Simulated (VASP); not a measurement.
# SiC in VASP: further runs

The runs below take SiC through single point, with PBE+D3(BJ).

Everything below comes from runs of VASP 6.6.1. Logs are shortened: lines on timing, memory, paths and dates and some standing lists are left out, and cuts for length are marked.

## 1. The cell of the first run

The cell holds a slab with vacuum, 20 atoms: a = 3.071 Å, b = 5.035 Å, c = 25.525 Å, α = 90.00°, β = 90.00°, γ = 90.00°.

## 2. Single point, PBE+D3(BJ)

The input, INCAR:

```
PREC     = Accurate       # precision mode
ENCUT    = 520            # plane-wave cutoff, eV
EDIFF    = 1E-6           # SCF threshold, eV
ISMEAR   = 0              # smearing method
SIGMA    = 0.03           # smearing width, eV
LREAL    = F              # projectors in reciprocal space
LASPH    = T              # aspherical terms in the spheres
NELM     = 120            # most SCF steps
ALGO     = Normal         # electronic algorithm
ISIF     = 2              # what is computed and relaxed
LWAVE    = F              # write WAVECAR
LCHARG   = F              # write CHGCAR
LDIPOL   = T            
IDIPOL   = 3            
DIPOL    = 0.5 0.5 0.500
GGA      = PE             # functional
IVDW     = 12             # dispersion correction
NBANDS   = 56             # bands
GGA_COMPAT= F            
NELMDL   = -8
```

The input, KPOINTS:

```
Automatic mesh
0
Gamma
  5 4 1
```

The input, POSCAR:

```
SiC
1.0
    3.0710398109      0.0000000000      0.0000000000
    0.0000000000      5.0353087809      0.0000000000
    0.0000000000      0.0000000000     25.5249742722
Si C
10 10
Direct
    0.5000000000     -0.0233493179      0.2838570246
    0.0000000000      0.5098168798      0.3061003173
    1.0000000000     -0.0050489096      0.3791874880
    0.5000000000      0.5000426225      0.4129430316
    0.5000000000     -0.0023114570      0.4827158645
    1.0000000000      0.4976885419      0.5172841016
    1.0000000000      0.0000426804      0.5870569521
    0.5000000000      0.4949510679      0.6208124847
    0.5000000000      0.0098169724      0.6938997161
    1.0000000000      0.4766507385      0.7161429986
    0.5000000000      0.6341613533      0.2767126410
    0.0000000000      0.1352116554      0.3076677324
    1.0000000000      0.6212900501      0.3785624492
    0.5000000000      0.1230899534      0.4129070215
    0.5000000000      0.6220969789      0.4829057853
    1.0000000000      0.1220969624      0.5170941846
    1.0000000000      0.6230899509      0.5870929705
    0.5000000000      0.1212900741      0.6214375416
    0.5000000000      0.6352117609      0.6923322881
    1.0000000000      0.1341614417      0.7232874067
```

Potentials or basis: VASP PAW PBE potentials, release 64 (Si, C).

The run is started by

```
cat potpaw_PBE.64/Si/POTCAR potpaw_PBE.64/C/POTCAR > POTCAR
mpirun -np 1 vasp_std > vasp.out
```

OUTCAR:

```text
PREC = Accurate
   ENCUT = 520
   EDIFF = 1E-6
   ISMEAR = 0
   LREAL = F
   LASPH = T
   NELM = 120
   ISIF = 2
   GGA = PE
   IVDW = 12
   NELMDL = -8
 IVDW          = 12

 ion  position               nearest neighbor table
   1  0.500  0.977  0.284-  11 1.73  12 1.83  12 1.83   2 2.86   2 2.86   3 2.88   3 2.88   2 3.14
                             2 3.14
   2  0.000  0.510  0.306-  11 1.82  11 1.82  12 1.89  13 1.93   1 2.86   1 2.86   3 3.07   4 3.13
                             4 3.13   1 3.14   1 3.14
   3  0.000  0.995  0.379-  14 1.87  14 1.87  13 1.88  12 1.96   1 2.88   1 2.88   4 3.05   4 3.05
                             5 3.06   5 3.06   2 3.07   4 3.09   4 3.09
   4  0.500  0.500  0.413-  13 1.87  13 1.87  15 1.89  14 1.90   3 3.05   3 3.05   5 3.07   6 3.07
                             6 3.07   3 3.09   3 3.09   5 3.09   2 3.13   2 3.13
   5  0.500  0.998  0.483-  16 1.88  16 1.88  14 1.89  15 1.89   3 3.06   3 3.06   4 3.07   7 3.07
                             7 3.07   6 3.08   6 3.08   6 3.08   6 3.08   4 3.09
   6  0.000  0.498  0.517-  15 1.88  15 1.88  17 1.89  16 1.89   8 3.06   8 3.06   7 3.07   4 3.07
                             4 3.07   5 3.08   5 3.08   5 3.08   5 3.08   7 3.09
   7  0.000  0.000  0.587-  18 1.87  18 1.87  16 1.89  17 1.90   8 3.05   8 3.05   6 3.07   5 3.07
                             5 3.07   8 3.09   8 3.09   6 3.09   9 3.13   9 3.13
   8  0.500  0.495  0.621-  17 1.87  17 1.87  18 1.88  19 1.96  10 2.88  10 2.88   7 3.05   7 3.05
                             6 3.06   6 3.06   9 3.07   7 3.09   7 3.09
   9  0.500  0.010  0.694-  20 1.82  20 1.82  19 1.89  18 1.93  10 2.86  10 2.86   8 3.07   7 3.13
                             7 3.13  10 3.14  10 3.14
  10  0.000  0.477  0.716-  20 1.73  19 1.83  19 1.83   9 2.86   9 2.86   8 2.88   8 2.88   9 3.14
                             9 3.14
  11  0.500  0.634  0.277-   1 1.73   2 1.82   2 1.82
  12  0.000  0.135  0.308-   1 1.83   1 1.83   2 1.89   3 1.96
  13  0.000  0.621  0.379-   4 1.87   4 1.87   3 1.88   2 1.93
  14  0.500  0.123  0.413-   3 1.87   3 1.87   5 1.89   4 1.90
  15  0.500  0.622  0.483-   6 1.88   6 1.88   4 1.89   5 1.89
  16  0.000  0.122  0.517-   5 1.88   5 1.88   7 1.89   6 1.89
  17  0.000  0.623  0.587-   8 1.87   8 1.87   6 1.89   7 1.90
  18  0.500  0.121  0.621-   7 1.87   7 1.87   8 1.88   9 1.93
  19  0.500  0.635  0.692-  10 1.83  10 1.83   9 1.89   8 1.96
  20  0.000  0.134  0.723-  10 1.73   9 1.82   9 1.82

  LATTYP: Found a simple orthorhombic cell.
 ALAT       =     3.0710398109
 B/A-ratio  =     1.6396103896
 C/A-ratio  =     8.3115087540

  Lattice vectors:

 A1 = (   3.0710398109,   0.0000000000,   0.0000000000)
 A2 = (   0.0000000000,   5.0353087809,   0.0000000000)
 A3 = (   0.0000000000,   0.0000000000,  25.5249742722)

Analysis of symmetry for initial positions (statically):
=====================================================================
 Subroutine PRICEL returns:
 Original cell was already a primitive cell.
[... 163 lines left out ...]
     AMIX     =   0.40;   BMIX     =  1.00
     AMIX_MAG =   1.60;   BMIX_MAG =  1.00
  volume/ion in A,a.u.               =      19.74       133.18
  Fermi-wavevector in a.u.,A,eV,Ry     =   0.961640  1.817236 12.582009  0.924752
  Thomas-Fermi vector in A             =   2.091030
   LORBIT       =      0    0 simple, 1 ext, 2 COOP (PROOUT), +10 PAW based schemes
   GGA     = PE    functional components
   LHFCALC =     F    Hartree Fock is set to
   AEXX    =    0.0000 exact exchange contribution
   IVDW    =    12    specifies the selected vdW correction
   LEPSILON=     F    determine dielectric tensor
   LRPA    =     F    only Hartree local field effects (RPA)
 non-spin polarized calculation
 Gauss-broadening in eV      SIGMA  =   0.03
  energy-cutoff  :      520.00
  volume of cell :      394.71
 maximum number of plane-waves:     10674
 NGX is ok and might be reduce to    24
   NGX = 11   NGY = 19   NGZ = 95

 number of electron      79.9999997 magnetization

 dipolmoment           0.000000      0.000000      0.000000 electrons x Angstroem

 Free energy of the ion-electron system (eV)
  ---------------------------------------------------
  ext. energy  EPLUGINS =         0.00000000
  ---------------------------------------------------
  free energy    TOTEN  =      -145.78223362 eV

  energy without entropy =     -145.78223362  energy(sigma->0) =     -145.78223362

 E-fermi :   1.8074     XC(G=0):  -6.5466

 val. band max:        1.6470693180   @ k =   0.0000   0.0000   0.0000
 cond. band min:       3.3088451696   @ k =   0.4000   0.5000   0.0000
 fundamental gap:      1.6617758516
 Fermi energy:         1.8074200048

 k-point     1 :       0.0000    0.0000    0.0000
  band No.  band energies     occupation
      1     -13.9092      2.00000
      2     -13.5368      2.00000
      3     -12.8695      2.00000
      4     -11.9310      2.00000
      5     -10.9868      2.00000
      6     -10.3030      2.00000
[... 484 lines left out ...]
     51       6.7894      0.00000
     52       6.7894      0.00000
 [bands above 52 left out]

------------------------ aborting loop because EDIFF is reached ----------------------------------------

 vacuum level on the upper side and lower side of the slab       (xc-potential included)        -0.103        -0.103

 Edisp (eV)   -5.25236

 E8    (eV) :    -2.0133

  FORCE on cell =-STRESS in cart. coord.  units (eV):
  Direction    XX          YY          ZZ          XY          YZ          ZX
  --------------------------------------------------------------------------------------
  -------------------------------------------------------------------------------------
  Total       5.38107     3.76686    -0.46803     0.00000     0.00000     0.00000
  in kB      21.84251    15.29018    -1.89978     0.00000     0.00000     0.00000
  external pressure =       11.74 kB  Pullay stress =        0.00 kB

 VOLUME and BASIS-vectors are now :
 -----------------------------------------------------------------------------
  energy-cutoff  :      520.00
  volume of cell :      394.71
      direct lattice vectors                 reciprocal lattice vectors
     3.071039811  0.000000000  0.000000000     0.325622610  0.000000000  0.000000000
     0.000000000  5.035308781  0.000000000     0.000000000  0.198597553  0.000000000
     0.000000000  0.000000000 25.524974272     0.000000000  0.000000000  0.039177317

 POSITION                                       TOTAL-FORCE (eV/Angst)
 -----------------------------------------------------------------------------------
      1.53552      4.91774      7.24544         0.000000      0.007661      0.016079
      0.00000      2.56709      7.81320         0.000000     -0.028284     -0.007524
      0.00000      5.00989      9.67875         0.000000      0.015893     -0.012808
      1.53552      2.51787     10.54036         0.000000     -0.011410     -0.005787
      1.53552      5.02367     12.32131         0.000000     -0.001673     -0.010935
      0.00000      2.50602     13.20366         0.000000     -0.001673      0.010935
[... 12 lines left out ...]
      1.53552      3.19849     17.67176         0.000000     -0.006693      0.011424
      0.00000      0.67554     18.46189         0.000000      0.018277     -0.053103
 -----------------------------------------------------------------------------------
    total drift:                                0.000000      0.000135     -0.000265

  FREE ENERGIE OF THE ION-ELECTRON SYSTEM (eV)
  ---------------------------------------------------
  free  energy   TOTEN  =      -151.0345942223 eV

  energy  without entropy=     -151.0345942223  energy(sigma->0) =     -151.03459422

 vacuum level on the upper side and lower side of the slab         7.183         7.183
```

stdout:

```text
POSCAR found type information on POSCAR SiC
 POSCAR found :  2 types and      20 ions
 scaLAPACK will be used
 -----------------------------------------------------------------------------
|                                                                             |
|                                                                             |
|     You have a (more or less) 'large supercell' and for larger cells it     |
|     might be more efficient to use real-space projection operators.         |
|     Therefore, try LREAL= Auto in the INCAR file.                           |
|     Mind: For very accurate calculation, you might also keep the            |
|     reciprocal projection scheme (i.e. LREAL=.FALSE.).                      |
|                                                                             |
 -----------------------------------------------------------------------------

 LDA part: xc-table for (Slater+PW92), standard interpolation
 POSCAR, INCAR and KPOINTS ok, starting setup
 FFT: planning ... GRIDC
 FFT: planning ... GRID_SOFT
 FFT: planning ... GRID
 WAVECAR not read
 entering main loop
```

It took 9.7 min on 1 thread of Oxide Virtual Turin-like, shared host; peak memory 0.48 GiB.

Results:

```
Free energy                : -151.0346 eV
Largest force              : 0.056 eV/Å
Band gap on the k mesh     : 1.66 eV (least direct gap 1.95 eV)
Dispersion energy per atom : -0.263 eV
```

Forces in eV/Å, atoms in the order of the input:
```
Si   0.000  0.008  0.016
Si   0.000 -0.028 -0.008
Si   0.000  0.016 -0.013
Si   0.000 -0.011 -0.006
Si   0.000 -0.002 -0.011
Si   0.000 -0.002  0.011
Si   0.000 -0.011  0.006
Si   0.000  0.016  0.013
Si   0.000 -0.028  0.008
Si   0.000  0.008 -0.016
C    0.000  0.018  0.053
C    0.000 -0.007 -0.011
C    0.000  0.003 -0.020
C    0.000  0.004  0.000
C    0.000 -0.001  0.000
C    0.000 -0.001  0.000
C    0.000  0.004  0.000
C    0.000  0.003  0.020
C    0.000 -0.007  0.011
C    0.000  0.018 -0.053
```

## 3. Single point, PBE+D3(BJ)

The input, INCAR:

```
PREC = Accurate
ENCUT = 520
EDIFF = 1E-6
ISMEAR = 0
SIGMA = 0.03
LREAL = F
LASPH = T
NELM = 120
ALGO = Normal
ISIF = 2
LWAVE = F
LCHARG = T
LDIPOL = T
IDIPOL = 3
DIPOL = 0.5 0.5 0.500
GGA = PE
IVDW = 12
LELF = T
LVHAR = T
LVACPOTAV = T
NBANDS = 56
GGA_COMPAT = F
NELMDL = -8
```

The input, KPOINTS:

```
regular mesh
0
Gamma
  8 6 1
```

The input, POSCAR:

```
SiC
1.0
    3.0710398109      0.0000000000      0.0000000000
    0.0000000000      5.0353087809      0.0000000000
    0.0000000000      0.0000000000     25.5249742722
Si C
10 10
Direct
    0.5000000000     -0.0230791888      0.2838542537
    0.0000000000      0.5095330793      0.3062002181
    1.0000000000     -0.0050344817      0.3791365998
    0.5000000000      0.4998902470      0.4129651432
    0.5000000000     -0.0024834961      0.4826814332
    1.0000000000      0.4975166006      0.5173186568
    1.0000000000     -0.0001093519      0.5870349153
    0.5000000000      0.4949662805      0.6208634557
    0.5000000000      0.0095343496      0.6937998081
    1.0000000000      0.4769223138      0.7161456646
    0.5000000000      0.6346055677      0.2770023629
    0.0000000000      0.1352136840      0.3076581693
    1.0000000000      0.6213018864      0.3785808071
    0.5000000000      0.1230585988      0.4128862450
    0.5000000000      0.6219900431      0.4829175644
    1.0000000000      0.1219901483      0.5170824436
    1.0000000000      0.6230590282      0.5871137434
    0.5000000000      0.1213026106      0.6214191305
    0.5000000000      0.6352151084      0.6923417417
    1.0000000000      0.1346069721      0.7229976435
```

Potentials or basis: VASP PAW PBE potentials, release 64 (Si, C).

The run is started by

```
cat potpaw_PBE.64/Si/POTCAR potpaw_PBE.64/C/POTCAR > POTCAR
mpirun -np 1 vasp_std > vasp.out
```

OUTCAR:

```text
PREC = Accurate
   ENCUT = 520
   EDIFF = 1E-6
   ISMEAR = 0
   LREAL = F
   LASPH = T
   NELM = 120
   ISIF = 2
   GGA = PE
   IVDW = 12
   NELMDL = -8
 IVDW          = 12

 ion  position               nearest neighbor table
   1  0.500  0.977  0.284-  11 1.73  12 1.83  12 1.83   2 2.87   2 2.87   3 2.88   3 2.88   2 3.14
                             2 3.14
   2  0.000  0.510  0.306-  11 1.82  11 1.82  12 1.89  13 1.93   1 2.87   1 2.87   3 3.07   4 3.13
                             4 3.13   1 3.14   1 3.14
   3  0.000  0.995  0.379-  14 1.88  14 1.88  13 1.88  12 1.96   1 2.88   1 2.88   4 3.05   4 3.05
                             5 3.06   5 3.06   2 3.07   4 3.09   4 3.09
   4  0.500  0.500  0.413-  13 1.87  13 1.87  15 1.89  14 1.90   3 3.05   3 3.05   5 3.07   6 3.07
                             6 3.07   5 3.09   3 3.09   3 3.09   2 3.13   2 3.13
   5  0.500  0.998  0.483-  16 1.88  16 1.88  14 1.89  15 1.89   3 3.06   3 3.06   4 3.07   7 3.07
                             7 3.07   6 3.08   6 3.08   6 3.08   6 3.08   4 3.09
   6  0.000  0.498  0.517-  15 1.88  15 1.88  17 1.89  16 1.89   8 3.06   8 3.06   7 3.07   4 3.07
                             4 3.07   5 3.08   5 3.08   5 3.08   5 3.08   7 3.09
   7  0.000  1.000  0.587-  18 1.87  18 1.87  16 1.89  17 1.90   8 3.05   8 3.05   6 3.07   5 3.07
                             5 3.07   6 3.09   8 3.09   8 3.09   9 3.13   9 3.13
[... 1347 lines left out ...]

------------------------ aborting loop because EDIFF is reached ----------------------------------------

 Edisp (eV)   -5.25383

 E8    (eV) :    -2.0139

  FORCE on cell =-STRESS in cart. coord.  units (eV):
  Direction    XX          YY          ZZ          XY          YZ          ZX
  --------------------------------------------------------------------------------------
  -------------------------------------------------------------------------------------
  Total       5.23699     4.10913    -0.14719     0.00000     0.00000     0.00000
  in kB      21.25765    16.67952    -0.59745     0.00000     0.00000     0.00000
  external pressure =       12.45 kB  Pullay stress =        0.00 kB

 VOLUME and BASIS-vectors are now :
 -----------------------------------------------------------------------------
  energy-cutoff  :      520.00
  volume of cell :      394.71
      direct lattice vectors                 reciprocal lattice vectors
     3.071039811  0.000000000  0.000000000     0.325622610  0.000000000  0.000000000
     0.000000000  5.035308781  0.000000000     0.000000000  0.198597553  0.000000000
     0.000000000  0.000000000 25.524974272     0.000000000  0.000000000  0.039177317

 POSITION                                       TOTAL-FORCE (eV/Angst)
 -----------------------------------------------------------------------------------
      1.53552      4.91910      7.24537         0.000000      0.011908      0.009437
      0.00000      2.56566      7.81575         0.000000     -0.004892      0.000402
      0.00000      5.00996      9.67745         0.000000     -0.000085      0.001783
      1.53552      2.51710     10.54092         0.000000     -0.002013     -0.000924
      1.53552      5.02280     12.32043         0.000000     -0.000575     -0.003317
      0.00000      2.50515     13.20455         0.000000     -0.000575      0.003317
[... 12 lines left out ...]
      1.53552      3.19850     17.67201         0.000000      0.013014      0.006076
      0.00000      0.67779     18.45450         0.000000     -0.018978     -0.000037
 -----------------------------------------------------------------------------------
    total drift:                                0.000000      0.003264      0.007679

  FREE ENERGIE OF THE ION-ELECTRON SYSTEM (eV)
  ---------------------------------------------------
  free  energy   TOTEN  =      -151.0860145005 eV

  energy  without entropy=     -151.0860145005  energy(sigma->0) =     -151.08601450

 vacuum level on the upper side and lower side of the slab         7.255         7.254
```

stdout:

```text
POSCAR found type information on POSCAR SiC
 POSCAR found :  2 types and      20 ions
 scaLAPACK will be used
 -----------------------------------------------------------------------------
|                                                                             |
[... 26 lines left out ...]
|     field-free region was found. Please increase the size of  your cell     |
|     in the dimension of the dipole correction to obtain accurate            |
|     workfunction values.                                                    |
|                                                                             |
 -----------------------------------------------------------------------------
```

Wall time 19 min (1 thread of Oxide Virtual Turin-like, shared host); peak memory 0.6 GiB.

What came out:

| Property | Result |
| --- | --- |
| Free energy | -151.0860 eV |
| Largest force | 0.019 eV/Å |
| Band gap on the k mesh | 1.55 eV (least direct gap 1.81 eV) |
| Dispersion energy per atom | -0.263 eV |

Forces in eV/Å, atoms in the order of the input:
```
Si   0.000  0.012  0.009
Si   0.000 -0.005  0.000
Si   0.000  0.000  0.002
Si   0.000 -0.002 -0.001
Si   0.000 -0.001 -0.003
Si   0.000 -0.001  0.003
Si   0.000 -0.002  0.001
Si   0.000  0.000 -0.002
Si   0.000 -0.005  0.000
Si   0.000  0.012 -0.009
C    0.000 -0.019  0.000
C    0.000  0.013 -0.006
C    0.000 -0.002 -0.004
C    0.000  0.004  0.003
C    0.000 -0.001 -0.001
C    0.000 -0.001  0.001
C    0.000  0.004 -0.003
C    0.000 -0.002  0.004
C    0.000  0.013  0.006
C    0.000 -0.019  0.000
```
